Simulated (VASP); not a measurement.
Set up this calculation in VASP 6.6.1, as the native input.

```yaml
Task: single point
Functional: PBE
Potentials_or_basis: VASP PAW PBE potentials, release 64 (Ge_d, Se)
Cutoff: 500 eV
k_mesh: 3 × 3 × 4
Occupations: gaussian, width 0.2 eV
Spin: no spin polarisation
Dipole_correction: no
Further_INCAR_settings: ALGO = Normal; EDIFF = 1e-06; NBANDS = 31
```

The structure of GeSe5 lies in POSCAR:

```
GeSe5
1.0
    8.8750616290     -0.0000000036      0.0000000000
   -4.4375308114      7.6860288326      0.0000000000
    0.0000000000      0.0000000000      2.8044029733
Ge Se
1 5
Direct
    0.0000000000      0.0000000000      0.0000000000
    0.5000000000      0.0000000000      0.5000000000
    0.0000000000      0.5000000000      0.5000000000
    0.5000000000      0.5000000000      0.5000000000
    0.3333333333      0.6666666667      0.5000000000
    0.6666666667      0.3333333333      0.5000000000
```

The cell was generated, and may not be a known phase.

One way to write it, as run:

INCAR

```
SYSTEM = GeSe5
PREC = Accurate ; ENCUT = 500
EDIFF = 1E-6 ; ISMEAR = 0
SIGMA = 0.2 ; LREAL = .False.
LASPH = .True. ; NELM = 120
ALGO = Normal ; ISIF = 2
LWAVE = .False. ; LCHARG = .False.
GGA = PE ; NBANDS = 31
GGA_COMPAT = .False.
```

KPOINTS

```
Automatic mesh
0
Gamma
  3 3 4
  0 0 0
```

Potentials or basis: VASP PAW PBE potentials, release 64 (Ge_d, Se).

Launch:

```console
$ cat potpaw_PBE.64/Ge_d/POTCAR potpaw_PBE.64/Se/POTCAR > POTCAR
$ mpirun -np 1 vasp_std > vasp.out
```

Results of the run:

```json
{
 "Pressure": "0.4 GPa",
 "Band gap on the k mesh": "zero (bands 22 and 23 overlap by 2.48 eV)"
}
```

Caveat: the k points lie up to 0.56 Å⁻¹ apart, too coarse for converged energies and pressures of a metal.

It took 68 s on 1 thread of Intel Xeon 8481C, on a shared host, peak memory 0.31 GiB.
